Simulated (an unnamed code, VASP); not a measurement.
**TiAl3F: VASP beside the unnamed code**

The input INCAR:

```
PREC = Accurate ; ENCUT = 600
EDIFF = 1E-7 ; ISMEAR = 0
SIGMA = 0.1 ; LREAL = False
LASPH = True ; NELM = 150
ALGO = Normal ; ISIF = 3
LWAVE = False ; LCHARG = False
ISPIN = 2 ; MAGMOM = 1 0 0 0 0
LORBIT = 11 ; LMAXMIX = 4
GGA = PE ; IBRION = 2
NSW = 90 ; EDIFFG = -0.04
```

File KPOINTS:

```
Automatic mesh
0
Gamma
  4 4 4
```

File POSCAR:

```
TiAl3F
1.0
    4.1187695800      0.0000000000      0.0000000000
    0.0000000000      4.1187695800      0.0000000000
    0.0000000000      0.0000000000      4.1187695800
Ti Al F
1 3 1
Direct
    0.5000000000      0.5000000000      0.5000000000
    0.0000000000      0.5000000000      0.5000000000
    0.5000000000      0.0000000000      0.5000000000
    0.5000000000      0.5000000000      0.0000000000
    0.0000000000      0.0000000000      0.0000000000
```

Input for the unnamed code:

```yaml
crystal:
  lattice:
    - [4.11876958, 0.0, 0.0]
    - [0.0, 4.11876958, 0.0]
    - [0.0, 0.0, 4.11876958]
  atoms:
    - { symbol: Ti, position: [0.5, 0.5, 0.5], spin: 1.0 }
    - { symbol: Al, position: [0.0, 0.5, 0.5] }
    - { symbol: Al, position: [0.5, 0.0, 0.5] }
    - { symbol: Al, position: [0.5, 0.5, 0.0] }
    - { symbol: F, position: [0.0, 0.0, 0.0] }
basis:
  ecutwfc: 420
kpoints:
  mp_grid: { grid: [4, 4, 4] }
hamiltonian:
  xc: pbe
scf:
  occupations: { method: gaussian, width: 0.1 }
  lower_state_search: "off"
output:
  forces: true
  stress: true
  eigenvalues: true
  populations: true
magnetization:
  spin_polarized: true
relax:
  adjacent_minimum: "off"
  f_tol: 0.04
  max_steps: 70
  cell: { stress_tol: 0.4 }
```

Alike in both runs: task relaxation of cell and atoms; functional PBE; k mesh 4 × 4 × 4; occupations gaussian, width 0.1 eV; collinear spin.

|  | VASP | unnamed code |
| --- | --- | --- |
| version | VASP 6.6.1 | unnamed code |
| potentials or method | VASP PAW PBE potentials, release 64 (Ti_sv, Al, F) | scalar-relativistic, plane waves, PAW |
| plane-wave cutoff (eV) | 600 | 420 |
| valence electrons in the cell | 28 | 28 |

The unnamed code gave:

- gap on the k mesh at the Fermi level, each at its own relaxed structure (eV): none
- net moment per atom (μB): 0.86
- size of the moment on the site where the two differ most (μB): 1.60
- relaxed volume (Å³/atom): 27.18
- relaxed length of the cell vector where the two differ most in proportion (Å): 5.141

Question: Estimate VASP's values.

Answer: gap on the k mesh at the Fermi level, each at its own relaxed structure (eV): none; net moment per atom (μB): 0.87; size of the moment on the site where the two differ most (μB): 1.78; relaxed volume (Å³/atom): 25.89; relaxed length of the cell vector where the two differ most in proportion (Å): 5.059.

Site moments also hang on the region over which each program counts them. A gap of «none» marks a metal or a gap that the smearing closes.

The k mesh is coarse, so the values compare programs but aren't converged. Noted on VASP's run: the volume moved by over 15 %.

Cost of the runs:

|  | VASP | unnamed code |
| --- | --- | --- |
| wall time | not given | 44 s |
| run on | 1 core | 1 thread |
| processor | Intel Xeon 6975P-C (Granite Rapids) | Intel Xeon Platinum 8259CL (Skylake/Cascade Lake) |
| launch command | `mpirun -np 1 vasp_std > vasp.out` | `dft run input.yaml --threads 1 --pin off --max-ram 2560MiB --backend cpu --events-out ev --progress --plain --runs-dir out` |

Each run was timed once on a shared host, so it is rough. The unnamed code's time covers its whole relaxation, of 10 steps. The unnamed code was a development build.
